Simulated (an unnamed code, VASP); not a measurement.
# Two plane-wave programs on Mg8HO8

INCAR

```
SYSTEM = Mg8HO8
PREC = Accurate ; ENCUT = 520
EDIFF = 1E-7 ; ISMEAR = 0
SIGMA = 0.05 ; LREAL = Auto
LASPH = .True. ; NELM = 150
ALGO = Normal ; ISIF = 2
LWAVE = .False. ; LCHARG = .False.
ISPIN = 2 ; MAGMOM = 0 0 0 0 0 0 0 0 0 0 0 0 0 0 0 0 1
LORBIT = 11 ; GGA = PE
IBRION = 2 ; NSW = 80
EDIFFG = -0.03 ; KPAR = 2
NCORE = 2
```

The input KPOINTS:

```
Automatic mesh
0
Gamma
  2 2 2
  0 0 0
```

Contents of POSCAR:

```
Mg8HO8
1.0
    0.0000000000      4.2052000000      4.2052000000
    4.2052000000      0.0000000000      4.2052000000
    4.2052000000      4.2052000000      0.0000000000
Mg O H
8 8 1
Direct
    0.0000000000      0.0000000000      0.0000000000
    0.0000000000      0.0000000000      0.5000000000
    0.0000000000      0.5000000000      0.0000000000
    0.0000000000      0.5000000000      0.5000000000
    0.5000000000      0.0000000000      0.0000000000
    0.5000000000      0.0000000000      0.5000000000
    0.5000000000      0.5000000000      0.0000000000
    0.5000000000      0.5000000000      0.5000000000
    0.2500000000      0.2500000000      0.2500000000
    0.2500000000      0.2500000000      0.7500000000
    0.2500000000      0.7500000000      0.2500000000
    0.2500000000      0.7500000000      0.7500000000
    0.7500000000      0.2500000000      0.2500000000
    0.7500000000      0.2500000000      0.7500000000
    0.7500000000      0.7500000000      0.2500000000
    0.7500000000      0.7500000000      0.7500000000
    0.6074813800      0.6330973400      0.6379886700
```

Input for the unnamed code:

```yaml
crystal:
  lattice:
    - [0.0, 4.2052, 4.2052]
    - [4.2052, 0.0, 4.2052]
    - [4.2052, 4.2052, 0.0]
  atoms:
    - { symbol: Mg, position: [0.0, 0.0, 0.0] }
    - { symbol: O, position: [0.25, 0.25, 0.25] }
    - { symbol: Mg, position: [0.0, 0.0, 0.5] }
    - { symbol: O, position: [0.25, 0.25, 0.75] }
    - { symbol: Mg, position: [0.0, 0.5, 0.0] }
    - { symbol: O, position: [0.25, 0.75, 0.25] }
    - { symbol: Mg, position: [0.0, 0.5, 0.5] }
    - { symbol: O, position: [0.25, 0.75, 0.75] }
    - { symbol: Mg, position: [0.5, 0.0, 0.0] }
    - { symbol: O, position: [0.75, 0.25, 0.25] }
    - { symbol: Mg, position: [0.5, 0.0, 0.5] }
    - { symbol: O, position: [0.75, 0.25, 0.75] }
    - { symbol: Mg, position: [0.5, 0.5, 0.0] }
    - { symbol: O, position: [0.75, 0.75, 0.25] }
    - { symbol: Mg, position: [0.5, 0.5, 0.5] }
    - { symbol: O, position: [0.75, 0.75, 0.75] }
    - { symbol: H, position: [0.60748138, 0.63309734, 0.63798867], spin: 1.0 }
magnetization:
  spin_polarized: true
basis:
  ecutwfc: 420.0
kpoints:
  mp_grid: { grid: [2, 2, 2] }
hamiltonian:
  xc: pbe
scf:
  occupations: { method: gaussian, width: 0.05 }
  lower_state_search: "off"
relax:
  f_tol: 0.03
  max_steps: 60
  adjacent_minimum: "off"
```

Alike in both runs: task relaxation of the atoms; functional PBE; k mesh 2 × 2 × 2; occupations gaussian, width 0.05 eV; collinear spin.

|  | VASP | unnamed code |
| --- | --- | --- |
| version | VASP 6.6.1 | unnamed code |
| potentials or method | VASP PAW PBE potentials, release 64 (Mg, O, H) | scalar-relativistic, plane waves, PAW |
| plane-wave cutoff (eV) | 520 | 420 |
| valence electrons in the cell | 65 | 129 |

The unnamed code gave:

| Property | Result |
| --- | --- |
| net moment per atom (μB) | 0.04 |
| size of the moment on the site where the two differ most (μB) | 0.32 |

Estimate VASP's values.

net moment per atom (μB): 0.04; size of the moment on the site where the two differ most (μB): 0.22.

Site moments also hang on the region over which each program counts them. VASP's potentials hold 65 valence electrons a cell and the unnamed code's 129, so a difference there can come from the potentials and not from the codes.

The k mesh is coarse, so the values compare programs but aren't converged.

Time and hardware:

- unnamed code: 21 s of wall time on 2 threads of an Arm Neoverse V2, started by `dft run input.yaml --threads 2 --pin off --max-ram 5120MiB --backend cpu --events-out ev --progress --plain --runs-dir out`.

Each run was timed once on a host shared with other jobs, which can slow it. The unnamed code's time covers its whole relaxation, of 4 steps. The unnamed code was a development build.
